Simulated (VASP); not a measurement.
A run of VASP 6.6.1:

The input INCAR:

```
PREC = Accurate
ENCUT = 520
EDIFF = 1E-6
ISMEAR = -1
SIGMA = 0.1
LREAL = False
LASPH = True
NELM = 80
ALGO = Normal
ISIF = 2
LWAVE = False
LCHARG = False
GGA = PS
NBANDS = 18
```

Contents of KPOINTS:

```
regular mesh
0
Gamma
  15 15 15
```

The input POSCAR:

```
Si2Mo
1.0
   -1.6132237402      1.6132237402      3.9629849442
    1.6132237402     -1.6132237402      3.9629849442
    1.6132237402      1.6132237402     -3.9629849442
Si Mo
2 1
Direct
    0.3330000000      0.3330000000      0.0000000000
    0.6670000000      0.6670000000      0.0000000000
    0.0000000000      0.0000000000      0.0000000000
```

Potentials or basis: VASP PAW PBE potentials, release 64 (Si, Mo_sv).

Run with:

```bash
$ cat potpaw_PBE.64/Si/POTCAR potpaw_PBE.64/Mo_sv/POTCAR > POTCAR
$ mpirun -np 1 vasp_std > vasp.out
```

Hardware: 1 thread of Intel(R) Xeon(R) 6975P-C (Granite Rapids), on a shared host.

How long does it take, and how much memory?

Wall time 110 s on 1 thread of Intel(R) Xeon(R) 6975P-C (Granite Rapids) (shared host), peak memory 0.35 GiB. Counts: scf iterations 13, k points 288.
